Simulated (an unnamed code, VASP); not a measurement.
## One calculation of SiO2, two programs

```
Si O
1.0
     4.18650    0.00000    0.00000
     0.00000    4.18650    0.00000
     0.00000    0.00000    2.66840
Si O
2 4
Cartesian
  0.0000 0.0000 0.0000
  2.0932 2.0932 1.3342
  1.2807 1.2807 0.0000
  0.8126 3.3739 1.3342
  2.9058 2.9058 0.0000
  3.3739 0.8126 1.3342
```

Alike in both runs: task single point; functional r2SCAN; dispersion rVV10; k mesh 4 × 4 × 6; occupations gaussian, width 0.1 eV; no spin polarisation.

```csv
,VASP,unnamed code
version,VASP 6.6.1,unnamed code
potentials or method,"VASP PAW PBE potentials, release 64 (Si, O)","scalar-relativistic, plane waves, PAW"
plane-wave cutoff (eV),520,500
valence electrons in the cell,32,32
```

```csv
,VASP,unnamed code,unnamed code less VASP
gap on the k mesh at the Fermi level (eV),6.47,6.48,+0.013
least direct gap on the mesh (eV),6.47,6.48,+0.013
pressure (GPa),-1.1,-1.7,-0.60
"traceless stress, the component that is largest in VASP (GPa)",1.16,0.50,-0.656
rms of the force components (eV/Å),0.002,0.014,+0.0122
```

VASP's potentials were made for PBE, not for r2SCAN. Atom by atom the forces differ by 0.012 eV/Å (rms over components).

How long it took:

- unnamed code: 1.8 s of wall time on 4 threads of an Intel Xeon Platinum 8488C (Sapphire Rapids), started by `dft run input.yaml --threads 4 --pin off --max-ram 10240MiB --backend cpu --events-out ev --progress --plain --runs-dir out`.

Each time is that of a single run on a shared host, so it is rough. A run may also have computed things that aren't shown. The unnamed code was a development build.
